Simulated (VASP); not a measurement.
Set up this calculation in VASP 6.6.1, as the native input.

- Task: relaxation of cell and atoms
- Functional: PBE
- Potentials or basis: VASP PAW PBE potentials, release 64 (Ti_sv, N)
- Cutoff: 600 eV
- k mesh: 16 × 16 × 16
- Occupations: gaussian, width 0.1 eV
- Spin: no spin polarisation
- Dipole correction: no
- Further INCAR settings: ALGO = Normal; EDIFF = 1e-07; IBRION = 2; EDIFFG = -0.005; NSW = 80; ISIF = 3

The structure of TiN lies in POSCAR:

```
TiN
1.0
    0.0000000000      2.1200000000      2.1200000000
    2.1200000000      0.0000000000      2.1200000000
    2.1200000000      2.1200000000      0.0000000000
Ti N
1 1
Direct
    0.0000000000      0.0000000000      0.0000000000
    0.5000000000      0.5000000000      0.5000000000
```

These files were run (other wordings do the same):

INCAR

```
SYSTEM = TiN
PREC = Accurate
ENCUT = 600
EDIFF = 1E-7
ISMEAR = 0
SIGMA = 0.1
LREAL = .FALSE.
LASPH = .TRUE.
NELM = 120
ALGO = Normal
ISIF = 3
LWAVE = .FALSE.
LCHARG = .FALSE.
GGA = PE
IBRION = 2
NSW = 80
EDIFFG = -0.005
GGA_COMPAT = .FALSE.
NELMIN = 4
```

KPOINTS

```
Automatic mesh
0
G
  16 16 16
  0 0 0
```

Potentials or basis: VASP PAW PBE potentials, release 64 (Ti_sv, N).

Command:

```console
$ cat potpaw_PBE.64/Ti_sv/POTCAR potpaw_PBE.64/N/POTCAR > POTCAR
$ mpirun -np 1 vasp_std > vasp.out
```

It gave:

* Relaxed volume: 9.59 Å³/atom
* Relaxed cell: a = 3.004 Å, b = 3.004 Å, c = 3.004 Å, α = 60.00°, β = 60.00°, γ = 60.00°
* Space group after relaxing (to 0.1 Å): Fm-3m (No. 225)
* Energy gained by relaxing: 0.3 meV/atom
* Ionic steps: 3
* Pressure after relaxing: 0.0 GPa
* Band gap on the k mesh: zero (an odd number of electrons rules out a gap without spin polarisation)

Caveat: an odd number of electrons without spin polarisation forces a metal; a magnetic or distorted state may lie lower.

Run time: 55 s on 1 thread of Intel Xeon 8481C, with other jobs on the host, peak memory 0.18 GiB.
